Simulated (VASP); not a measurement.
# CoPdO2 (R-3m) in VASP: further runs

The runs below take CoPdO2 through single point, with PBEsol.

Program: VASP 6.6.1. These are calculated values, not measurements. Logs are shortened: lines on timing, memory, paths and dates and some standing lists are left out, and cuts for length are marked.

**1. The cell of the first run**

Symmetry: R-3m, No. 166, trigonal system. Conventional cell: a = 2.824 Å, b = 2.824 Å, c = 17.783 Å, α = 90.00°, β = 90.00°, γ = 120.00°. Co (site symmetry -3m) has 6 O at 1.90 Å within 2.5 Å. Pd (site symmetry -3m) has 2 O at 2.00 Å within 2.6 Å. O (site symmetry 3m) has 3 Co at 1.90 Å and 1 Pd at 2.00 Å and 3 O at 2.53 Å within 2.6 Å.

**2. Single point, PBEsol, collinear spin, ferromagnetic start**

INCAR

```
PREC = Accurate ; ENCUT = 600
EDIFF = 1E-6 ; ISMEAR = 0
SIGMA = 0.1 ; LREAL = False
LASPH = True ; NELM = 200
ALGO = Normal ; ISIF = 2
LWAVE = False ; LCHARG = False
ISPIN = 2 ; MAGMOM = 3 0 0 0
LORBIT = 11 ; LMAXMIX = 4
GGA = PS ; NBANDS = 28
GGA_COMPAT = False
```

KPOINTS

```
Automatic mesh
0
Gamma
  6 6 6
```

POSCAR

```
CoPdO2
1.0
    1.4119137819      0.8151688020      5.9275142993
   -1.4119137819      0.8151688020      5.9275142993
    0.0000000000     -1.6303376041      5.9275142993
Co Pd O
1 1 2
Direct
    0.5000000000      0.5000000000      0.5000000000
    0.0000000000      0.0000000000      0.0000000000
    0.8877632707      0.8877632707      0.8877632707
    0.1122367293      0.1122367293      0.1122367293
```

Potentials or basis: VASP PAW PBE potentials, release 64 (Co, Pd, O).

The run is started by

```console
$ cat potpaw_PBE.64/Co/POTCAR potpaw_PBE.64/Pd/POTCAR potpaw_PBE.64/O/POTCAR > POTCAR
$ mpirun -np 1 vasp_std > vasp.out
```

OUTCAR:

```text
PREC = Accurate
   ENCUT = 600
   EDIFF = 1E-6
   ISMEAR = 0
   LREAL = False
   LASPH = True
   NELM = 200
   ISIF = 2
   ISPIN = 2
   LORBIT = 11
   GGA = PS

 ion  position               nearest neighbor table
   1  0.500  0.500  0.500-   4 1.90   3 1.90   4 1.90   4 1.90   3 1.90   3 1.90
   2  0.000  0.000  0.000-   3 2.00   4 2.00
   3  0.888  0.888  0.888-   1 1.90   1 1.90   1 1.90   2 2.00
   4  0.112  0.112  0.112-   1 1.90   1 1.90   1 1.90   2 2.00

  LATTYP: Found a trigonal (rhomboedric) cell.
 ALAT       =     6.1476358441
 COS(alpha) =     0.8945054358

  Lattice vectors:

 A1 = (   1.4119137819,   0.8151688020,   5.9275142993)
 A2 = (  -1.4119137819,   0.8151688020,   5.9275142993)
 A3 = (   0.0000000000,  -1.6303376041,   5.9275142993)

Analysis of symmetry for initial positions (statically):
=====================================================================
 Subroutine PRICEL returns:
 Original cell was already a primitive cell.

 Routine SETGRP: Setting up the symmetry group for a
 trigonal (rhombohedral) supercell.

 Subroutine GETGRP returns: Found 12 space group operations
 (whereof 12 operations were pure point group operations)
 out of a pool of 12 trial point group operations.

The static configuration has the point symmetry D_3d.

Analysis of symmetry for dynamics (positions and initial velocities):
=====================================================================
 Subroutine PRICEL returns:
 Original cell was already a primitive cell.

 Routine SETGRP: Setting up the symmetry group for a
 trigonal (rhombohedral) supercell.

 Subroutine GETGRP returns: Found 12 space group operations
 (whereof 12 operations were pure point group operations)
 out of a pool of 12 trial point group operations.

The dynamic configuration has the point symmetry D_3d.

Analysis of structural, dynamic, and magnetic symmetry:
=====================================================================
 Subroutine PRICEL returns:
 Original cell was already a primitive cell.

 Routine SETGRP: Setting up the symmetry group for a
 trigonal (rhombohedral) supercell.

 Subroutine GETGRP returns: Found 12 space group operations
 (whereof 12 operations were pure point group operations)
 out of a pool of 12 trial point group operations.

The overall configuration has the point symmetry D_3d.

 Subroutine INISYM returns: Found 12 space group operations
 (whereof 12 operations are pure point group operations),
 and found     1 'primitive' translations

----------------------------------------------------------------------------------------

                                     Primitive cell

  volume of cell :      40.9336

  direct lattice vectors                    reciprocal lattice vectors
     1.411913782  0.815168802  5.927514299     0.354129272  0.204456631  0.056234927
    -1.411913782  0.815168802  5.927514299    -0.354129272  0.204456631  0.056234927
     0.000000000 -1.630337604  5.927514299     0.000000000 -0.408913261  0.056234927

  length of vectors
     6.147635844  6.147635844  6.147635844     0.412761944  0.412761944  0.412761944

  position of ions in fractional coordinates (direct lattice)
     0.500000000  0.500000000  0.500000000
     0.000000000  0.000000000  0.000000000
     0.887763271  0.887763271  0.887763271
     0.112236729  0.112236729  0.112236729

  ion indices of the primitive-cell ions
   primitive index   ion index
                 1           1
                 2           2
                 3           3
                 4           4

----------------------------------------------------------------------------------------

 KPOINTS: Automatic mesh

Automatic generation of k-mesh.
 Grid dimensions read from file:
 generate k-points for:    6    6    6

 Generating k-lattice:

  Cartesian coordinates                     Fractional coordinates (reciprocal lattice)
     0.059021545  0.034076105  0.009372488     0.166666667 -0.000000000 -0.000000000
    -0.059021545  0.034076105  0.009372488    -0.000000000  0.166666667 -0.000000000
     0.000000000 -0.068152210  0.009372488    -0.000000000 -0.000000000  0.166666667

  Length of vectors
     0.068793657  0.068793657  0.068793657

  Shift w.r.t. Gamma in fractional coordinates (k-lattice)
     0.000000000  0.000000000  0.000000000

 Subroutine IBZKPT returns following result:
 ===========================================

 Found     32 irreducible k-points:

 Following reciprocal coordinates:
            Coordinates               Weight
  0.000000  0.000000  0.000000      1.000000
  0.166667 -0.000000  0.000000      6.000000
  0.333333  0.000000  0.000000      6.000000
  0.500000 -0.000000  0.000000      3.000000
  0.166667  0.166667  0.000000      6.000000
  0.333333  0.166667  0.000000     12.000000
[... 16 lines left out ...]
  0.500000  0.500000  0.166667      6.000000
 -0.333333  0.500000  0.166667     12.000000
 [... further k-points ...]
   k-points           NKPTS =     32   k-points in BZ     NKDIM =     32   number of bands    NBANDS=     28
   number of dos      NEDOS =    301   number of ions     NIONS =      4
   total plane-waves  NPLWV = 125000
   dimension x,y,z NGX =    50 NGY =   50 NGZ =   50
   dimension x,y,z NGXF=   100 NGYF=  100 NGZF=  100
   ions per type =               1   1   2
   NGX,Y,Z   is equivalent  to a cutoff of  13.52, 13.52, 13.52 a.u.
   NGXF,Y,Z  is equivalent  to a cutoff of  27.04, 27.04, 27.04 a.u.
 SYSTEM =  unknown system
   PREC   = accura    normal or accurate (medium, high low for compatibility)
   ISTART =      0    job   : 0-new  1-cont  2-samecut
   ICHARG =      2    charge: 1-file 2-atom 10-const
   ISPIN  =      2    spin polarized calculation?
   LNONCOLLINEAR =      F non collinear calculations
   LSORBIT =      F    spin-orbit coupling
   LASPH  =      T    aspherical Exc in radial PAW
   ENCUT  =  600.0 eV  44.10 Ry    6.64 a.u.  12.28 12.28 12.28*2*pi/ulx,y,z
   NELM   =    200;   NELMIN=  2; NELMDL= -5     # of ELM steps
   EDIFF  = 0.1E-05   stopping-criterion for ELM
   LREAL  =      F    real-space projection
   EDIFFG = 0.1E-04   stopping-criterion for IOM
   NSW    =      0    number of steps for IOM
   IBRION =     -1    ionic relax: 0-MD 1-quasi-New 2-CG
   NFREE  =      0    steps in history (QN), initial steepest desc. (CG)
   ISIF   =      2    stress and relaxation
   ISYM   =      2    0-nonsym 1-usesym 2-fastsym
   POTIM  = 0.5000    time-step for ionic-motion
   TEBEG  =    0.0;   TEEND  =   0.0 temperature during run
   PSTRESS=    0.0 pullay stress
   NELECT =      31.0000    total number of electrons
   NUPDOWN=      -1.0000    fix difference up-down
   EMIN   =  10.00;   EMAX   =-10.00  energy-range for DOS
   EFERMI =   0.00;   METHOD = LEGACY
   ISMEAR =     0;   SIGMA  =   0.10  broadening in eV -4-tet -1-fermi 0-gaus
   EFERMI_NEDOS =   21; number of points for ismear=-14 and -15
   IALGO  =     38    algorithm
   IMIX   =      4    mixing-type and parameters
     AMIX     =   0.40;   BMIX     =  1.00
     AMIX_MAG =   1.60;   BMIX_MAG =  1.00
  volume/ion in A,a.u.               =      10.23        69.06
  Fermi-wavevector in a.u.,A,eV,Ry     =   1.492229  2.819904 30.296745  2.226748
  Thomas-Fermi vector in A             =   2.604784
   LORBIT       =     11    0 simple, 1 ext, 2 COOP (PROOUT), +10 PAW based schemes
   GGA     = PS    functional components
   LHFCALC =     F    Hartree Fock is set to
   AEXX    =    0.0000 exact exchange contribution
   IVDW    =     0    specifies the selected vdW correction
   LEPSILON=     F    determine dielectric tensor
   LRPA    =     F    only Hartree local field effects (RPA)
 spin polarized calculation
 Gauss-broadening in eV      SIGMA  =   0.10
  energy-cutoff  :      600.00
  volume of cell :       40.93
 maximum number of plane-waves:      1403
 NGX is ok and might be reduce to    50
   NGX = 25   NGY = 25   NGZ = 25

 number of electron      30.9999996 magnetization       0.0035157

 number of electron      30.9999996 magnetization      -0.0010215

 Free energy of the ion-electron system (eV)
  ---------------------------------------------------
  ext. energy  EPLUGINS =         0.00000000
  ---------------------------------------------------
  free energy    TOTEN  =       -27.79495338 eV

  energy without entropy =      -27.78988751  energy(sigma->0) =      -27.79242045

 E-fermi :   7.5196     XC(G=0): -12.7788

 val. band max:        7.4788876260   @ k =   0.5000   0.5000  -0.0000
 cond. band min:       7.9190691902   @ k =   0.5000   0.5000  -0.0000
 fundamental gap:      0.4401815642
 Fermi energy:         7.5195535694

 spin component 1

 k-point     1 :       0.0000    0.0000    0.0000
  band No.  band energies     occupation
      1     -13.2303      1.00000
      2     -11.3030      1.00000
      3      -0.9436      1.00000
      4       1.6161      1.00000
      5       1.6161      1.00000
      6       2.6053      1.00000
[... 19 lines left out ...]
     26      26.8309      0.00000
     27      29.4407      0.00000

 k-point     2 :       0.1667   -0.0000    0.0000
  band No.  band energies     occupation
      1     -12.9111      1.00000
      2     -11.2796      1.00000
      3      -0.5939      1.00000
      4       0.9975      1.00000
      5       1.7724      1.00000
      6       2.8859      1.00000
[... 19 lines left out ...]
     26      26.5007      0.00000
     27      27.7952      0.00000

 k-point     3 :       0.3333    0.0000    0.0000
  band No.  band energies     occupation
      1     -12.1667      1.00000
      2     -11.2761      1.00000
      3       0.0625      1.00000
      4       0.3424      1.00000
      5       1.5803      1.00000
      6       2.0804      1.00000
[... 594 lines left out ...]
      1     -12.0529      1.00000
      2     -11.4202      1.00000
      3      -0.0661      1.00000
      4       1.0447      1.00000
      5       1.3772      1.00000
      6       2.0551      1.00000
[... 19 lines left out ...]
     26      24.5874      0.00000
     27      26.6464      0.00000

 k-point    24 :      -0.3333    0.5000    0.1667
  band No.  band energies     occupation
      1     -11.5992      1.00000
      2     -11.4424      1.00000
      3      -0.0855      1.00000
      4       0.6679      1.00000
      5       1.5759      1.00000
      6       2.1379      1.00000
[... 19 lines left out ...]
     26      23.0392      0.00000
     27      25.2239      0.00000

 [... further k-points ...]

 spin component 2

 k-point     1 :       0.0000    0.0000    0.0000
  band No.  band energies     occupation
      1     -13.2307      1.00000
      2     -11.3035      1.00000
      3      -0.9439      1.00000
      4       1.6155      1.00000
      5       1.6155      1.00000
      6       2.6051      1.00000
[... 19 lines left out ...]
     26      26.8308      0.00000
     27      29.4405      0.00000

 k-point     2 :       0.1667   -0.0000    0.0000
  band No.  band energies     occupation
      1     -12.9115      1.00000
      2     -11.2802      1.00000
      3      -0.5942      1.00000
      4       0.9970      1.00000
      5       1.7718      1.00000
      6       2.8856      1.00000
[... 19 lines left out ...]
     26      26.5005      0.00000
     27      27.7952      0.00000

 k-point     3 :       0.3333    0.0000    0.0000
  band No.  band energies     occupation
      1     -12.1672      1.00000
      2     -11.2767      1.00000
      3       0.0621      1.00000
      4       0.3420      1.00000
      5       1.5799      1.00000
      6       2.0798      1.00000
[... 594 lines left out ...]
      1     -12.0534      1.00000
      2     -11.4207      1.00000
      3      -0.0665      1.00000
      4       1.0443      1.00000
      5       1.3768      1.00000
      6       2.0545      1.00000
[... 19 lines left out ...]
     26      24.5874      0.00000
     27      26.6464      0.00000

 k-point    24 :      -0.3333    0.5000    0.1667
  band No.  band energies     occupation
      1     -11.5998      1.00000
      2     -11.4429      1.00000
      3      -0.0859      1.00000
      4       0.6675      1.00000
      5       1.5754      1.00000
      6       2.1375      1.00000
[... 19 lines left out ...]
     26      23.0391      0.00000
     27      25.2238      0.00000

 [... further k-points ...]

 [bands above 27 left out]

------------------------ aborting loop because EDIFF is reached ----------------------------------------

  FORCE on cell =-STRESS in cart. coord.  units (eV):
  Direction    XX          YY          ZZ          XY          YZ          ZX
  --------------------------------------------------------------------------------------
  -------------------------------------------------------------------------------------
  Total       -1.0468900     -1.0468900     -1.6082316      0.0000000      0.0000000      0.0000000
  in kB      -40.9762363    -40.9762363    -62.9476589      0.0000000      0.0000000      0.0000000
  external PRESSURE =     -48.3000439 kB  Pullay stress =       0.0000000 kB

 VOLUME and BASIS-vectors are now :
 -----------------------------------------------------------------------------
  energy-cutoff  :      600.00
  volume of cell :       40.93
      direct lattice vectors                 reciprocal lattice vectors
     1.411913782  0.815168802  5.927514299     0.354129272  0.204456631  0.056234927
    -1.411913782  0.815168802  5.927514299    -0.354129272  0.204456631  0.056234927
     0.000000000 -1.630337604  5.927514299     0.000000000 -0.408913261  0.056234927

 POSITION                                       TOTAL-FORCE (eV/Angst)
 -----------------------------------------------------------------------------------
      0.00000     -0.00000      8.89127         0.000000     -0.000000      0.000000
      0.00000      0.00000      0.00000        -0.000000     -0.000000      0.000000
      0.00000     -0.00000     15.78669        -0.000000      0.000000     -0.112168
      0.00000     -0.00000      1.99585        -0.000000     -0.000000      0.112168
 -----------------------------------------------------------------------------------
    total drift:                               -0.000000     -0.000000      0.000000

  FREE ENERGIE OF THE ION-ELECTRON SYSTEM (eV)
  ---------------------------------------------------
  free  energy   TOTEN  =       -27.7949533814 eV

  energy  without entropy=      -27.7898875121  energy(sigma->0) =      -27.79242045

 total charge

# of ion       s       p       d       tot
------------------------------------------
    1        0.439   0.681   7.351   8.472
    2        0.481   0.487   8.434   9.402
    3        1.550   3.425   0.000   4.975
    4        1.550   3.425   0.000   4.975
--------------------------------------------------
tot          4.020   8.019  15.785  27.824

 magnetization (x)

# of ion       s       p       d       tot
------------------------------------------
    1        0.000   0.000  -0.000  -0.000
    2        0.000   0.000  -0.000  -0.000
    3       -0.000  -0.000   0.000  -0.000
    4       -0.000  -0.000   0.000  -0.000
--------------------------------------------------
tot          0.000  -0.000  -0.000  -0.000
```

It took 3.6 min on 1 thread of Intel Xeon 6975P-C (Granite Rapids), shared host; peak memory 0.48 GiB.

What came out:

- Free energy: -27.7950 eV
- Pressure: -4.8 GPa
- Largest force: 0.112 eV/Å
- Net moment: 0.00 μB per cell
- Valence electrons inside the program's atomic spheres: Co 8.47; Pd 9.40; O 4.97

Forces in eV/Å, atoms in the order of the input:
```
Co   0.000  0.000  0.000
Pd   0.000  0.000  0.000
O    0.000  0.000 -0.112
O    0.000  0.000  0.112
```

Caveat: the k points lie up to 0.43 Å⁻¹ apart; the PAW data sets were made with another functional, which shifts forces and pressure a little; semilocal functionals often make such compounds metallic where correlation or magnetic order opens a gap, which also shifts bond lengths.

**3. Single point, PBEsol**

This run uses another cell than the first one, of 10.08 Å³/atom.

INCAR

```
ALGO     = Normal         # electronic algorithm
EDIFF    = 1E-6           # SCF threshold, eV
ENCUT    = 600            # plane-wave cutoff, eV
GGA      = PS             # functional
GGA_COMPAT= F            
ISIF     = 2              # what is computed and relaxed
ISMEAR   = 0              # smearing method
LASPH    = T              # aspherical terms in the spheres
LCHARG   = F              # write CHGCAR
LREAL    = F              # projectors in reciprocal space
LWAVE    = F              # write WAVECAR
NBANDS   = 24             # bands
NELM     = 120            # most SCF steps
PREC     = Accurate       # precision mode
SIGMA    = 0.1            # smearing width, eV
```

KPOINTS

```
k-points
0
Gamma
  18 18 18
```

POSCAR

```
CoPdO2
1.0
    1.4074802438      0.8126090976      5.8739163828
   -1.4074802438      0.8126090976      5.8739163828
    0.0000000000     -1.6252181953      5.8739163828
Co Pd O
1 1 2
Direct
    0.5000000000      0.5000000000      0.5000000000
    0.0000000000      0.0000000000      0.0000000000
    0.8874203740      0.8874203740      0.8874203740
    0.1125796260      0.1125796260      0.1125796260
```

Potentials or basis: VASP PAW PBE potentials, release 64 (Co, Pd, O).

The run is started by

```console
$ cat potpaw_PBE.64/Co/POTCAR potpaw_PBE.64/Pd/POTCAR potpaw_PBE.64/O/POTCAR > POTCAR
$ mpirun -np 1 vasp_std > vasp.out
```

It took 29 min on 1 thread of Intel Xeon 6975P-C (Granite Rapids), shared host; peak memory 0.92 GiB.

Results (log left out):

- Free energy: -27.7685 eV
- Pressure: -0.3 GPa
- Largest force: 0.044 eV/Å
- Band gap on the k mesh: zero (an odd number of electrons rules out a gap without spin polarisation)

Forces in eV/Å, atoms in the order of the input:
```
Co   0.000  0.000  0.000
Pd   0.000  0.000  0.000
O    0.000  0.000  0.044
O    0.000  0.000 -0.044
```

Stress tensor (GPa, compression positive):
```
-0.28  0.00  0.00
 0.00 -0.28  0.00
 0.00  0.00 -0.42
```

Levels at points of the mesh, in eV from the Fermi level:
| k point | band 12 | band 13 | band 14 | band 15 | band 16 | band 17 | band 18 | band 19 | band 20 | band 21 |
| --- | --- | --- | --- | --- | --- | --- | --- | --- | --- | --- |
| (0.00, 0.00, 0.00) | -1.71 | -1.71 | -1.47 | -1.47 | -0.97 | 2.17 | 2.17 | 3.06 | 6.36 | 9.56 |
| (0.50, 0.00, 0.00) | -1.34 | -0.98 | -0.70 | -0.29 | 0.86 | 1.38 | 1.71 | 3.43 | 8.42 | 10.72 |
| (0.50, 0.50, 0.00) | -1.55 | -0.97 | -0.77 | -0.29 | 0.21 | 2.04 | 2.17 | 3.44 | 9.23 | 9.67 |
| (0.50, 0.50, 0.50) | -1.60 | -1.60 | -0.75 | -0.75 | -0.46 | 1.84 | 1.84 | 4.22 | 5.29 | 9.27 |

Caveat: the PAW data sets were made with another functional, which shifts forces and pressure a little; an odd number of electrons without spin polarisation forces a metal; a magnetic or distorted state may lie lower; the run has no spin polarisation; semilocal functionals often make such compounds metallic where correlation or magnetic order opens a gap, which also shifts bond lengths.
